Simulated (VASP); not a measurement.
# ZrTi2B3 (Amm2) in VASP: relaxation of shape and atoms at fixed volume with PBE

Aim: the relaxation of shape and atoms at fixed volume of ZrTi2B3 with PBE.

Everything below comes from runs of VASP 6.6.1. Logs are shortened: lines on timing, memory, paths and dates and some standing lists are left out, and cuts for length are marked.

**1. The cell of the first run**

Symmetry: Amm2, No. 38, orthorhombic system. Conventional cell: a = 3.467 Å, b = 4.483 Å, c = 8.488 Å, α = 90.00°, β = 90.00°, γ = 90.00°. Zr (site symmetry mm2) has 6 B at 2.35 to 2.47 Å and 6 Ti at 2.91 to 2.98 Å within 3.1 Å. Within 2.7 Å of Ti (site symmetry mm2) lie 6 B at 2.07 to 2.22 Å and 2 Ti at 2.65 Å. Ti (site symmetry mm2) has 6 B at 2.26 to 2.43 Å and 3 Ti at 2.65 to 2.82 Å and 4 Zr at 2.98 Å within 3.0 Å. Within 2.5 Å of B (site symmetry m) lie 2 B at 1.76 to 1.95 Å and 4 Ti at 2.22 to 2.26 Å and 2 Zr at 2.35 to 2.47 Å. Within 2.6 Å of B (site symmetry mm2) lie 2 B at 1.95 Å and 4 Ti at 2.07 to 2.43 Å and 2 Zr at 2.37 Å.

**2. Relaxation of shape and atoms at fixed volume, PBE (10.99 Å³/atom)**

File INCAR:

```
  ALGO = Normal
  EDIFF = 1E-7
  EDIFFG = -0.01
  ENCUT = 500
  GGA = PE
  GGA_COMPAT = F
  IBRION = 2
  ISIF = 4
  ISMEAR = 0
  LASPH = T
  LCHARG = F
  LREAL = F
  LWAVE = F
  NELM = 120
  NELMIN = 4
  NSW = 50
  PREC = Accurate
  SIGMA = 0.1
```

File KPOINTS:

```
k-points
0
Gamma
  8 8 8
```

File POSCAR:

```
ZrTi2B3
1.0
    3.4665372062      0.0000000000      0.0000000000
    0.0000000000      2.2417048281      4.2440101254
    0.0000000000     -2.2417048281      4.2440101254
Zr Ti B
1 2 3
Direct
    0.5000000000      0.9630546262      0.9630546262
    0.0000000000      0.6876172056      0.6876172056
    0.0000000000      0.3552132970      0.3552132970
    0.5000000000      0.0236410818      0.4157278951
    0.5000000000      0.5551125884      0.5551125884
    0.5000000000      0.4157278951      0.0236410818
```

Potentials or basis: VASP PAW PBE potentials, release 64 (Zr_sv, Ti_sv, B).

On the command line:

```bash
> cat potpaw_PBE.64/Zr_sv/POTCAR potpaw_PBE.64/Ti_sv/POTCAR potpaw_PBE.64/B/POTCAR > POTCAR
> mpirun -np 1 vasp_std > vasp.out
```

OUTCAR:

```text
EDIFF = 1E-7
   EDIFFG = -0.01
   ENCUT = 500
   GGA = PE
   IBRION = 2
   ISIF = 4
   ISMEAR = 0
   LASPH = T
   LREAL = F
   NELM = 120
   NELMIN = 4
   NSW = 50
   PREC = Accurate

 ion  position               nearest neighbor table
   1  0.500  0.963  0.963-   4 2.35   6 2.35   5 2.37   5 2.37   4 2.47   6 2.47   2 2.91   2 2.91
                             3 2.98   3 2.98   3 2.98   3 2.98
   2  0.000  0.688  0.688-   5 2.07   5 2.07   6 2.22   4 2.22   4 2.22   6 2.22   3 2.65   3 2.65
                             3 2.82   1 2.91   1 2.91
   3  0.000  0.355  0.355-   4 2.26   6 2.26   4 2.26   6 2.26   5 2.43   5 2.43   2 2.65   2 2.65
                             2 2.82   1 2.98   1 2.98   1 2.98   1 2.98
   4  0.500  0.024  0.416-   6 1.76   5 1.95   2 2.22   2 2.22   3 2.26   3 2.26   1 2.35   1 2.47

   5  0.500  0.555  0.555-   4 1.95   6 1.95   2 2.07   2 2.07   1 2.37   1 2.37   3 2.43   3 2.43

   6  0.500  0.416  0.024-   4 1.76   5 1.95   2 2.22   2 2.22   3 2.26   3 2.26   1 2.35   1 2.47

  LATTYP: Found a base centered orthorhombic cell.
 ALAT       =     4.4834096562
 B/A-ratio  =     1.8932064883
 C/A-ratio  =     0.7731921622

  Lattice vectors:

 A1 = (   0.0000000000,   2.2417048281,  -4.2440101254)
 A2 = (   0.0000000000,   2.2417048281,   4.2440101254)
 A3 = (   3.4665372062,   0.0000000000,   0.0000000000)

Analysis of symmetry for initial positions (statically):
=====================================================================
 Subroutine PRICEL returns:
 Original cell was already a primitive cell.

 Routine SETGRP: Setting up the symmetry group for a
 base centered orthorhombic supercell.

 Subroutine GETGRP returns: Found  4 space group operations
 (whereof  4 operations were pure point group operations)
 out of a pool of  8 trial point group operations.

The static configuration has the point symmetry C_2v.

Analysis of symmetry for dynamics (positions and initial velocities):
=====================================================================
 Subroutine PRICEL returns:
 Original cell was already a primitive cell.

 Routine SETGRP: Setting up the symmetry group for a
 base centered orthorhombic supercell.

 Subroutine GETGRP returns: Found  4 space group operations
 (whereof  4 operations were pure point group operations)
 out of a pool of  8 trial point group operations.

The dynamic configuration has the point symmetry C_2v.

 Subroutine INISYM returns: Found  4 space group operations
 (whereof  4 operations are pure point group operations),
 and found     1 'primitive' translations

----------------------------------------------------------------------------------------

                                     Primitive cell

  volume of cell :      65.9600

  direct lattice vectors                    reciprocal lattice vectors
     3.466537206  0.000000000  0.000000000     0.288472311  0.000000000  0.000000000
     0.000000000  2.241704828  4.244010125     0.000000000  0.223044530  0.117813103
     0.000000000 -2.241704828  4.244010125     0.000000000 -0.223044530  0.117813103

  length of vectors
     3.466537206  4.799673164  4.799673164     0.288472311  0.252247477  0.252247477

  position of ions in fractional coordinates (direct lattice)
     0.500000000  0.963054626  0.963054626
     0.000000000  0.687617206  0.687617206
     0.000000000  0.355213297  0.355213297
     0.500000000  0.023641082  0.415727895
     0.500000000  0.555112588  0.555112588
     0.500000000  0.415727895  0.023641082

  ion indices of the primitive-cell ions
   primitive index   ion index
                 1           1
                 2           2
                 3           3
                 4           4
                 5           5
                 6           6

----------------------------------------------------------------------------------------

 KPOINTS: k-points

Automatic generation of k-mesh.
 Grid dimensions read from file:
 generate k-points for:    8    8    8

 Generating k-lattice:

  Cartesian coordinates                     Fractional coordinates (reciprocal lattice)
     0.036059039  0.000000000  0.000000000     0.125000000  0.000000000  0.000000000
     0.000000000  0.027880566  0.014726638     0.000000000  0.125000000  0.000000000
     0.000000000 -0.027880566  0.014726638     0.000000000  0.000000000  0.125000000

  Length of vectors
     0.036059039  0.031530935  0.031530935

  Shift w.r.t. Gamma in fractional coordinates (k-lattice)
     0.000000000  0.000000000  0.000000000

 Subroutine IBZKPT returns following result:
 ===========================================

 Found    105 irreducible k-points:

 Following reciprocal coordinates:
            Coordinates               Weight
  0.000000  0.000000  0.000000      1.000000
  0.125000  0.000000  0.000000      2.000000
  0.250000  0.000000  0.000000      2.000000
  0.375000  0.000000  0.000000      2.000000
  0.500000  0.000000  0.000000      1.000000
  0.000000  0.125000  0.000000      4.000000
[... 16 lines left out ...]
  0.250000  0.500000  0.000000      4.000000
  0.375000  0.500000  0.000000      4.000000
 [... further k-points ...]
   k-points           NKPTS =    105   k-points in BZ     NKDIM =    105   number of bands    NBANDS=     27
   number of dos      NEDOS =    301   number of ions     NIONS =      6
   total plane-waves  NPLWV =  36288
   dimension x,y,z NGX =    28 NGY =   36 NGZ =   36
   dimension x,y,z NGXF=    56 NGYF=   72 NGZF=   72
   ions per type =               1   2   3
   NGX,Y,Z   is equivalent  to a cutoff of  13.43, 12.47, 12.47 a.u.
   NGXF,Y,Z  is equivalent  to a cutoff of  26.86, 24.94, 24.94 a.u.
 SYSTEM =  unknown system
   PREC   = accura    normal or accurate (medium, high low for compatibility)
   ISTART =      0    job   : 0-new  1-cont  2-samecut
   ICHARG =      2    charge: 1-file 2-atom 10-const
   ISPIN  =      1    spin polarized calculation?
   LNONCOLLINEAR =      F non collinear calculations
   LSORBIT =      F    spin-orbit coupling
   LASPH  =      T    aspherical Exc in radial PAW
   ENCUT  =  500.0 eV  36.75 Ry    6.06 a.u.   6.32  8.75  8.75*2*pi/ulx,y,z
   NELM   =    120;   NELMIN=  4; NELMDL= -5     # of ELM steps
   EDIFF  = 0.1E-06   stopping-criterion for ELM
   LREAL  =      F    real-space projection
   EDIFFG = -.1E-01   stopping-criterion for IOM
   NSW    =     50    number of steps for IOM
   IBRION =      2    ionic relax: 0-MD 1-quasi-New 2-CG
   NFREE  =      1    steps in history (QN), initial steepest desc. (CG)
   ISIF   =      4    stress and relaxation
   ISYM   =      2    0-nonsym 1-usesym 2-fastsym
   POTIM  = 0.5000    time-step for ionic-motion
   TEBEG  =    0.0;   TEEND  =   0.0 temperature during run
   PSTRESS=    0.0 pullay stress
   NELECT =      45.0000    total number of electrons
   NUPDOWN=      -1.0000    fix difference up-down
   EMIN   =  10.00;   EMAX   =-10.00  energy-range for DOS
   EFERMI =   0.00;   METHOD = LEGACY
   ISMEAR =     0;   SIGMA  =   0.10  broadening in eV -4-tet -1-fermi 0-gaus
   EFERMI_NEDOS =   21; number of points for ismear=-14 and -15
   IALGO  =     38    algorithm
   IMIX   =      4    mixing-type and parameters
     AMIX     =   0.40;   BMIX     =  1.00
     AMIX_MAG =   1.60;   BMIX_MAG =  1.00
  volume/ion in A,a.u.               =      10.99        74.19
  Fermi-wavevector in a.u.,A,eV,Ry     =   1.441182  2.723439 28.259368  2.077005
  Thomas-Fermi vector in A             =   2.559843
   LORBIT       =      0    0 simple, 1 ext, 2 COOP (PROOUT), +10 PAW based schemes
   GGA     = PE    functional components
   LHFCALC =     F    Hartree Fock is set to
   AEXX    =    0.0000 exact exchange contribution
   IVDW    =     0    specifies the selected vdW correction
   LEPSILON=     F    determine dielectric tensor
   LRPA    =     F    only Hartree local field effects (RPA)
 conjugate gradient relaxation of ions
 non-spin polarized calculation
 Gauss-broadening in eV      SIGMA  =   0.10
  energy-cutoff  :      500.00
  volume of cell :       65.96
 maximum number of plane-waves:      1692
 NGX is ok and might be reduce to    28

--------------------------------------- Ionic step        1  -------------------------------------------

 number of electron      44.9999997 magnetization

 Free energy of the ion-electron system (eV)
  ---------------------------------------------------
  ext. energy  EPLUGINS =         0.00000000
  ---------------------------------------------------
  free energy    TOTEN  =       -46.28863125 eV

  energy without entropy =      -46.27560266  energy(sigma->0) =      -46.28211695

------------------------ aborting loop because EDIFF is reached ----------------------------------------

  FORCE on cell =-STRESS in cart. coord.  units (eV):
  Direction    XX          YY          ZZ          XY          YZ          ZX
  --------------------------------------------------------------------------------------
  -------------------------------------------------------------------------------------
  Total       11.2406470     11.5573456     11.3764748      0.0000000      0.0000000      0.0000000
  in kB      273.0368049    280.7294550    276.3360786      0.0000000      0.0000000      0.0000000
  external PRESSURE =     276.7007795 kB  Pullay stress =       0.0000000 kB

 VOLUME and BASIS-vectors are now :
 -----------------------------------------------------------------------------
  energy-cutoff  :      500.00
  volume of cell :       65.96
      direct lattice vectors                 reciprocal lattice vectors
     3.466537206  0.000000000  0.000000000     0.288472311  0.000000000  0.000000000
     0.000000000  2.241704828  4.244010125     0.000000000  0.223044530  0.117813103
     0.000000000 -2.241704828  4.244010125     0.000000000 -0.223044530  0.117813103
[... 81 lines left out ...]
 POSITION                                       TOTAL-FORCE (eV/Angst)
 -----------------------------------------------------------------------------------
      1.73102      0.00000      8.17262         0.000000      0.000000      0.011481
      0.00000      0.00000      5.83709         0.000000      0.000000      0.032815
      0.00000      0.00000      3.02021         0.000000      0.000000     -0.016806
      1.73102     -0.88190      1.86350         0.000000      0.035457      0.004985
      1.73102      0.00000      4.70699         0.000000      0.000000     -0.037460
      1.73102      0.88190      1.86350         0.000000     -0.035457      0.004985
 -----------------------------------------------------------------------------------
    total drift:                                0.000000      0.000000      0.000394

  FREE ENERGIE OF THE ION-ELECTRON SYSTEM (eV)
  ---------------------------------------------------
  free  energy   TOTEN  =       -46.2894141173 eV

  energy  without entropy=      -46.2764230759  energy(sigma->0) =      -46.28291860

--------------------------------------- Ionic step        4  -------------------------------------------

 number of electron      44.9999998 magnetization

 Free energy of the ion-electron system (eV)
  ---------------------------------------------------
  ext. energy  EPLUGINS =         0.00000000
  ---------------------------------------------------
  free energy    TOTEN  =       -46.28955171 eV

  energy without entropy =      -46.27654296  energy(sigma->0) =      -46.28304734

 E-fermi :   9.4968     XC(G=0): -12.3670

 val. band max:        9.4762707156   @ k =   0.0000   0.5000   0.5000
 cond. band min:       9.5031607476   @ k =   0.1250  -0.3750   0.3750
 fundamental gap:      0.0268900319
 Fermi energy:         9.4967740396

 k-point     1 :       0.0000    0.0000    0.0000
  band No.  band energies     occupation
      1     -46.4969      2.00000
      2     -46.2712      2.00000
      3     -38.4603      2.00000
      4     -22.9482      2.00000
      5     -22.8982      2.00000
      6     -22.8897      2.00000
[... 19 lines left out ...]
     26      11.4922      0.00000
     27      11.7437      0.00000
[... 667 lines left out ...]
      5     -22.9379      2.00000
      6     -22.8939      2.00000
[... 19 lines left out ...]
     26      11.5983      0.00000
     27      11.9359      0.00000

 [... further k-points ...]
[... 5 lines left out ...]
  --------------------------------------------------------------------------------------
  -------------------------------------------------------------------------------------
  Total       11.2985866     11.3773158     11.3420979      0.0000000      0.0000000      0.0000000
  in kB      274.4441645    276.3565083    275.5010606      0.0000000      0.0000000      0.0000000
  external PRESSURE =     275.4339111 kB  Pullay stress =       0.0000000 kB

 VOLUME and BASIS-vectors are now :
 -----------------------------------------------------------------------------
  energy-cutoff  :      500.00
  volume of cell :       65.96
      direct lattice vectors                 reciprocal lattice vectors
     3.460429843  0.000000000  0.000000000     0.288981440  0.000000000  0.000000000
     0.000000000  2.245484364  4.244344435     0.000000000  0.222669108  0.117803823
     0.000000000 -2.245484364  4.244344435     0.000000000 -0.222669108  0.117803823

 POSITION                                       TOTAL-FORCE (eV/Angst)
 -----------------------------------------------------------------------------------
      1.73021      0.00000      8.17474         0.000000      0.000000     -0.004527
      0.00000      0.00000      5.84014         0.000000      0.000000     -0.008989
      0.00000      0.00000      3.02099         0.000000      0.000000     -0.007749
      1.73021     -0.88069      1.86396         0.000000      0.002476      0.005987
      1.73021      0.00000      4.70539         0.000000      0.000000      0.009292
      1.73021      0.88069      1.86396         0.000000     -0.002476      0.005987
 -----------------------------------------------------------------------------------
    total drift:                               -0.000000     -0.000000      0.000106

  FREE ENERGIE OF THE ION-ELECTRON SYSTEM (eV)
  ---------------------------------------------------
  free  energy   TOTEN  =       -46.2895517091 eV

  energy  without entropy=      -46.2765429609  energy(sigma->0) =      -46.28304734

 reached required accuracy - stopping structural energy minimisation
```

Run time: 13 min. Hardware: 1 thread of Oxide Virtual Turin-like, shared host; peak memory 0.29 GiB.

Results:

```
Free energy                  : -46.2896 eV
Energy gained by relaxing    : 0.2 meV/atom
Ionic steps                  : 4
Pressure after relaxing      : 27.5 GPa
Largest force after relaxing : 0.009 eV/Å
Band gap on the k mesh       : zero (an odd number of electrons rules out a gap without spin polarisation)
```

Forces in eV/Å, atoms in the order of the input:
```
Zr   0.000  0.000 -0.005
Ti   0.000  0.000 -0.009
Ti   0.000  0.000 -0.008
B    0.000  0.002  0.006
B    0.000  0.000  0.009
B    0.000 -0.002  0.006
```

Step by step:
```
step  energy change (eV)  largest force (eV/Å)  pressure (GPa)  volume (Å³)
   1              0.0000                0.1074           27.67        65.96
   2             -0.0008                0.0403           27.57        65.96
   3             -0.0008                0.0375           27.56        65.96
   4             -0.0009                0.0093           27.54        65.96
```

Final structure:
```
Zr Ti B
1.0
     3.46043    0.00000    0.00000
     0.00000    2.24548    4.24434
     0.00000   -2.24548    4.24434
Zr Ti B
1 2 3
Direct
  0.50000 0.96302 0.96302
  0.00000 0.68799 0.68799
  0.00000 0.35588 0.35588
  0.50000 0.02348 0.41568
  0.50000 0.55431 0.55431
  0.50000 0.41568 0.02348
```

Levels at points of the mesh, in eV from the Fermi level:
| k point | band 21 | band 22 | band 23 | band 24 | band 25 | band 26 |
| --- | --- | --- | --- | --- | --- | --- |
| (0.00, 0.00, 0.00) | -1.33 | -1.15 | 0.91 | 1.52 | 1.60 | 2.00 |
| (0.50, 0.00, 0.00) | -1.22 | -0.82 | -0.27 | 1.00 | 1.83 | 2.92 |
| (0.00, 0.50, 0.00) | -1.10 | -0.55 | -0.31 | 0.30 | 2.10 | 2.27 |
| (0.50, 0.50, 0.00) | -0.63 | -0.51 | 0.27 | 0.44 | 1.55 | 2.07 |
| (0.00, 0.50, 0.50) | -1.51 | -0.95 | -0.02 | 1.08 | 1.70 | 2.14 |
| (0.50, 0.50, 0.50) | -0.81 | -0.70 | -0.45 | 1.55 | 1.72 | 2.45 |

Caveat: an odd number of electrons without spin polarisation forces a metal; a magnetic or distorted state may lie lower.

The gap in the log of VASP goes by the Fermi energy; the results here count the filled bands.